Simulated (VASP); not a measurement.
# Ge (Fd-3m) in VASP: a series of runs

Ge is run at these levels: PBE; tasks: relaxation of cell and atoms.

Program: VASP 6.6.1. These are calculated values, not measurements. Logs are shortened: lines on timing, memory, paths and dates and some standing lists are left out, and cuts for length are marked.

## Step 1: The cell of the first run

The structure is cubic, space group Fd-3m (No. 227). The conventional cell has a = 5.761 Å, b = 5.761 Å, c = 5.761 Å, α = 90.00°, β = 90.00°, γ = 90.00°. Within 3.3 Å of Ge (site symmetry -43m) lie 4 Ge at 2.49 Å.

## Step 2: Relaxation of cell and atoms, PBE

INCAR

```
  ALGO = Normal
  EDIFF = 1E-7
  EDIFFG = -0.015
  ENCUT = 600
  GGA = PE
  IBRION = 2
  ISIF = 3
  ISMEAR = 0
  LASPH = True
  LCHARG = False
  LREAL = False
  LWAVE = False
  NELM = 80
  NSW = 80
  PREC = Accurate
  SIGMA = 0.1
```

KPOINTS

```
k-points
0
Gamma
  10 10 8
```

POSCAR

```
Ge
1.0
    2.8806361300      2.8806361300      0.0000000000
   -2.8806361300      2.8806361300      0.0000000000
    0.0000000000      0.0000000000      5.7612722600
Ge
4
Direct
    0.0000000000      0.0000000000      0.0000000000
    0.5000000000      0.5000000000      0.5000000000
    0.5000000000      0.0000000000      0.2500000000
    0.0000000000      0.5000000000      0.7500000000
```

Potentials or basis: VASP PAW PBE potentials, release 64 (Ge_d).

The run is started by

```sh
> cat potpaw_PBE.64/Ge_d/POTCAR > POTCAR
> mpirun -np 1 vasp_std > vasp.out
```

OUTCAR:

```text
EDIFF = 1E-7
   EDIFFG = -0.015
   ENCUT = 600
   GGA = PE
   IBRION = 2
   ISIF = 3
   ISMEAR = 0
   LASPH = True
   LREAL = False
   NELM = 80
   NSW = 80
   PREC = Accurate

 ion  position               nearest neighbor table
   1  0.000  0.000  0.000-   3 2.49   4 2.49   4 2.49   3 2.49
   2  0.500  0.500  0.500-   3 2.49   4 2.49   3 2.49   4 2.49
   3  0.500  0.000  0.250-   1 2.49   2 2.49   2 2.49   1 2.49
   4  0.000  0.500  0.750-   1 2.49   2 2.49   1 2.49   2 2.49

  LATTYP: Found a simple tetragonal cell.
 ALAT       =     4.0738346833
 C/A-ratio  =     1.4142135624

  Lattice vectors:

 A1 = (   2.8806361300,   2.8806361300,   0.0000000000)
 A2 = (  -2.8806361300,   2.8806361300,   0.0000000000)
 A3 = (   0.0000000000,   0.0000000000,   5.7612722600)

Analysis of symmetry for initial positions (statically):
=====================================================================
 Subroutine PRICEL returns following result:

  LATTYP: Found a face centered cubic cell.
 ALAT       =     5.7612722600

  Lattice vectors:

 A1 = (   0.0000000000,  -2.8806361300,  -2.8806361300)
 A2 = (   2.8806361300,   0.0000000000,  -2.8806361300)
 A3 = (   2.8806361300,  -2.8806361300,  -0.0000000000)

   2 primitive cells build up your supercell.

 Routine SETGRP: Setting up the symmetry group for a
 simple tetragonal supercell.

 Subroutine GETGRP returns: Found 16 space group operations
 (whereof  8 operations were pure point group operations)
 out of a pool of 16 trial point group operations.

The static configuration has the point symmetry D_2d.
 The point group associated with its full space group is D_4h.

Analysis of symmetry for dynamics (positions and initial velocities):
=====================================================================
 Subroutine PRICEL returns following result:

  LATTYP: Found a face centered cubic cell.
 ALAT       =     5.7612722600

  Lattice vectors:

 A1 = (   0.0000000000,  -2.8806361300,  -2.8806361300)
 A2 = (   2.8806361300,   0.0000000000,  -2.8806361300)
 A3 = (   2.8806361300,  -2.8806361300,  -0.0000000000)

   2 primitive cells build up your supercell.

 Routine SETGRP: Setting up the symmetry group for a
 simple tetragonal supercell.

 Subroutine GETGRP returns: Found 16 space group operations
 (whereof  8 operations were pure point group operations)
 out of a pool of 16 trial point group operations.

The dynamic configuration has the point symmetry D_2d.
 The point group associated with its full space group is D_4h.

 Subroutine INISYM returns: Found 16 space group operations
 (whereof  8 operations are pure point group operations),
 and found     2 'primitive' translations

----------------------------------------------------------------------------------------

                                     Primitive cell

  volume of cell :      47.8074

  direct lattice vectors                    reciprocal lattice vectors
     0.000000000 -2.880636130 -2.880636130    -0.173572773 -0.173572773 -0.173572773
     2.880636130  0.000000000 -2.880636130     0.173572773  0.173572773 -0.173572773
     2.880636130 -2.880636130 -0.000000000     0.173572773 -0.173572773  0.173572773

  length of vectors
     4.073834683  4.073834683  4.073834683     0.300636861  0.300636861  0.300636861

  position of ions in fractional coordinates (direct lattice)
     0.000000000  0.000000000  0.000000000
     0.250000000  0.250000000  0.250000000

  ion indices of the primitive-cell ions
   primitive index   ion index
                 1           1
                 2           3

----------------------------------------------------------------------------------------

 KPOINTS: k-points

Automatic generation of k-mesh.
 Grid dimensions read from file:
 generate k-points for:   10   10    8

 Generating k-lattice:

  Cartesian coordinates                     Fractional coordinates (reciprocal lattice)
     0.017357277  0.017357277  0.000000000     0.100000000  0.000000000  0.000000000
    -0.017357277  0.017357277  0.000000000     0.000000000  0.100000000  0.000000000
     0.000000000  0.000000000  0.021696597     0.000000000  0.000000000  0.125000000

  Length of vectors
     0.024546897  0.024546897  0.021696597

  Shift w.r.t. Gamma in fractional coordinates (k-lattice)
     0.000000000  0.000000000  0.000000000

 Subroutine IBZKPT returns following result:
 ===========================================

 Found    105 irreducible k-points:

 Following reciprocal coordinates:
            Coordinates               Weight
  0.000000  0.000000  0.000000      1.000000
  0.100000  0.000000  0.000000      4.000000
  0.200000  0.000000  0.000000      4.000000
  0.300000  0.000000  0.000000      4.000000
  0.400000  0.000000  0.000000      4.000000
  0.500000  0.000000  0.000000      2.000000
[... 16 lines left out ...]
  0.100000  0.000000  0.125000      8.000000
  0.200000  0.000000  0.125000      8.000000
 [... further k-points ...]
   k-points           NKPTS =    105   k-points in BZ     NKDIM =    105   number of bands    NBANDS=     33
   number of dos      NEDOS =    301   number of ions     NIONS =      4
   total plane-waves  NPLWV =  62208
   dimension x,y,z NGX =    36 NGY =   36 NGZ =   48
   dimension x,y,z NGXF=    72 NGYF=   72 NGZF=   96
   ions per type =               4
   NGX,Y,Z   is equivalent  to a cutoff of  14.69, 14.69, 13.85 a.u.
   NGXF,Y,Z  is equivalent  to a cutoff of  29.38, 29.38, 27.70 a.u.
 SYSTEM =  unknown system
   PREC   = accura    normal or accurate (medium, high low for compatibility)
   ISTART =      0    job   : 0-new  1-cont  2-samecut
   ICHARG =      2    charge: 1-file 2-atom 10-const
   ISPIN  =      1    spin polarized calculation?
   LNONCOLLINEAR =      F non collinear calculations
   LSORBIT =      F    spin-orbit coupling
   LASPH  =      T    aspherical Exc in radial PAW
   ENCUT  =  600.0 eV  44.10 Ry    6.64 a.u.   8.14  8.14 11.51*2*pi/ulx,y,z
   NELM   =     80;   NELMIN=  2; NELMDL= -5     # of ELM steps
   EDIFF  = 0.1E-06   stopping-criterion for ELM
   LREAL  =      F    real-space projection
   EDIFFG = -.1E-01   stopping-criterion for IOM
   NSW    =     80    number of steps for IOM
   IBRION =      2    ionic relax: 0-MD 1-quasi-New 2-CG
   NFREE  =      1    steps in history (QN), initial steepest desc. (CG)
   ISIF   =      3    stress and relaxation
   ISYM   =      2    0-nonsym 1-usesym 2-fastsym
   POTIM  = 0.5000    time-step for ionic-motion
   TEBEG  =    0.0;   TEEND  =   0.0 temperature during run
   PSTRESS=    0.0 pullay stress
   NELECT =      56.0000    total number of electrons
   NUPDOWN=      -1.0000    fix difference up-down
   EMIN   =  10.00;   EMAX   =-10.00  energy-range for DOS
   EFERMI =   0.00;   METHOD = LEGACY
   ISMEAR =     0;   SIGMA  =   0.10  broadening in eV -4-tet -1-fermi 0-gaus
   EFERMI_NEDOS =   21; number of points for ismear=-14 and -15
   IALGO  =     38    algorithm
   IMIX   =      4    mixing-type and parameters
     AMIX     =   0.40;   BMIX     =  1.00
     AMIX_MAG =   1.60;   BMIX_MAG =  1.00
  volume/ion in A,a.u.               =      23.90       161.31
  Fermi-wavevector in a.u.,A,eV,Ry     =   1.369712  2.588379 25.526021  1.876110
  Thomas-Fermi vector in A             =   2.495562
   LORBIT       =      0    0 simple, 1 ext, 2 COOP (PROOUT), +10 PAW based schemes
   GGA     = PE    functional components
   LHFCALC =     F    Hartree Fock is set to
   AEXX    =    0.0000 exact exchange contribution
   IVDW    =     0    specifies the selected vdW correction
   LEPSILON=     F    determine dielectric tensor
   LRPA    =     F    only Hartree local field effects (RPA)
 conjugate gradient relaxation of ions
 non-spin polarized calculation
 Gauss-broadening in eV      SIGMA  =   0.10
  energy-cutoff  :      600.00
  volume of cell :       95.61
 maximum number of plane-waves:      3227
 NGX is ok and might be reduce to    36
   NGX = 17   NGY = 17   NGZ = 23

 number of electron      55.9999996 magnetization

 Free energy of the ion-electron system (eV)
  ---------------------------------------------------
  ext. energy  EPLUGINS =         0.00000000
  ---------------------------------------------------
  free energy    TOTEN  =       -18.07289663 eV

  energy without entropy =      -18.07214107  energy(sigma->0) =      -18.07251885

 E-fermi :   4.4730     XC(G=0):  -9.6697

 val. band max:        4.4218988441   @ k =   0.1000   0.0000   0.0000
 cond. band min:       4.4766129245   @ k =   0.0000   0.0000   0.0000
 fundamental gap:      0.0547140804
 Fermi energy:         4.4729942082

 k-point     1 :       0.0000    0.0000    0.0000
  band No.  band energies     occupation
      1     -20.2989      2.00000
      2     -20.2989      2.00000
      3     -20.2691      2.00000
      4     -20.2691      2.00000
      5     -20.2688      2.00000
      6     -20.2370      2.00000
[... 25 lines left out ...]
     32       7.0061      0.00000
     33       7.0061      0.00000

 k-point     2 :       0.1000    0.0000    0.0000
  band No.  band energies     occupation
      1     -20.3035      2.00000
      2     -20.2991      2.00000
      3     -20.2735      2.00000
      4     -20.2705      2.00000
      5     -20.2690      2.00000
      6     -20.2334      2.00000
[... 25 lines left out ...]
     32       7.0937      0.00000
     33       7.1275      0.00000
[... 754 lines left out ...]
     32       7.2601      0.00000
     33       7.4183      0.00000

 k-point    24 :       0.2000    0.0000    0.1250
  band No.  band energies     occupation
      1     -20.3098      2.00000
      2     -20.2985      2.00000
      3     -20.2815      2.00000
      4     -20.2785      2.00000
      5     -20.2649      2.00000
      6     -20.2279      2.00000
[... 25 lines left out ...]
     32       7.5982      0.00000
     33       7.7750      0.00000

 [... further k-points ...]

------------------------ aborting loop because EDIFF is reached ----------------------------------------

  FORCE on cell =-STRESS in cart. coord.  units (eV):
  Direction    XX          YY          ZZ          XY          YZ          ZX
  --------------------------------------------------------------------------------------
  -------------------------------------------------------------------------------------
  Total        0.0002520      0.0002520     -0.0222302      0.0000000      0.0000000      0.0000000
  in kB        0.0042224      0.0042224     -0.3725023      0.0000000      0.0000000      0.0000000
  external PRESSURE =      -0.1213525 kB  Pullay stress =       0.0000000 kB

 VOLUME and BASIS-vectors are now :
 -----------------------------------------------------------------------------
  energy-cutoff  :      600.00
  volume of cell :       95.61
      direct lattice vectors                 reciprocal lattice vectors
     2.880636130  2.880636130  0.000000000     0.173572773  0.173572773  0.000000000
    -2.880636130  2.880636130  0.000000000    -0.173572773  0.173572773  0.000000000
     0.000000000  0.000000000  5.761272260     0.000000000  0.000000000  0.173572773

 POSITION                                       TOTAL-FORCE (eV/Angst)
 -----------------------------------------------------------------------------------
      0.00000      0.00000      0.00000         0.000000      0.000000      0.000000
      0.00000      2.88064      2.88064         0.000000      0.000000      0.000000
      1.44032      1.44032      1.44032         0.000000     -0.000000     -0.000000
     -1.44032      1.44032      4.32095        -0.000000     -0.000000      0.000000
 -----------------------------------------------------------------------------------
    total drift:                                0.000000      0.000000      0.000000

  FREE ENERGIE OF THE ION-ELECTRON SYSTEM (eV)
  ---------------------------------------------------
  free  energy   TOTEN  =       -18.0728966251 eV

  energy  without entropy=      -18.0721410690  energy(sigma->0) =      -18.07251885

 reached required accuracy - stopping structural energy minimisation
```

It took 3.1 min on 1 thread of Intel Xeon Platinum 8488C (Sapphire Rapids), shared host; peak memory 0.43 GiB.

Results:

| Property | Result |
| --- | --- |
| Free energy | -18.0729 eV |
| Pressure after relaxing | 0.0 GPa |
| Band gap on the k mesh | zero (filled and empty bands touch) |

Final structure:
```cif
data_structure
_symmetry_space_group_name_H-M 'P 1'
_symmetry_Int_Tables_number 1
_cell_length_a 4.0738
_cell_length_b 4.0738
_cell_length_c 5.7613
_cell_angle_alpha 90.000
_cell_angle_beta 90.000
_cell_angle_gamma 90.000
_cell_volume 95.61
loop_
_atom_site_label
_atom_site_type_symbol
_atom_site_fract_x
_atom_site_fract_y
_atom_site_fract_z
_atom_site_occupancy
Ge1 Ge 0.00000 0.00000 0.00000 1
Ge2 Ge 0.50000 0.50000 0.50000 1
Ge3 Ge 0.50000 0.00000 0.25000 1
Ge4 Ge 0.00000 0.50000 0.75000 1
```

Levels at points of the mesh, in eV from the Fermi level:
| k point | band 24 | band 25 | band 26 | band 27 | band 28 | band 29 | band 30 | band 31 | band 32 | band 33 |
| --- | --- | --- | --- | --- | --- | --- | --- | --- | --- | --- |
| (0.00, 0.00, 0.00) | -2.88 | -2.88 | -0.45 | 0.00 | 0.00 | 0.00 | 0.82 | 0.82 | 2.53 | 2.53 |
| (0.50, 0.00, 0.00) | -6.43 | -3.62 | -3.62 | -1.41 | -1.41 | 1.85 | 1.85 | 4.67 | 4.67 | 4.94 |
| (0.50, 0.50, 0.00) | -8.68 | -2.88 | -2.88 | -2.88 | -2.88 | 0.82 | 0.82 | 0.82 | 0.82 | 9.08 |
| (0.00, 0.00, 0.50) | -4.74 | -1.90 | -1.90 | -1.90 | -1.90 | 1.07 | 1.07 | 2.60 | 2.60 | 5.63 |
| (0.50, 0.00, 0.50) | -7.35 | -1.32 | -1.32 | -1.32 | -1.32 | 0.03 | 0.03 | 3.72 | 3.72 | 3.72 |
| (0.50, 0.50, 0.50) | -8.60 | -3.65 | -3.65 | -3.65 | -3.65 | 4.11 | 4.11 | 4.11 | 4.11 | 4.69 |

Caveat: the relaxation stopped at its first step, so nothing moved; semilocal functionals underestimate gaps, and a narrow one can read as zero.

(Part 1 of 2 ends here.)

The gap in the log of VASP goes by the Fermi energy; the results here count the filled bands.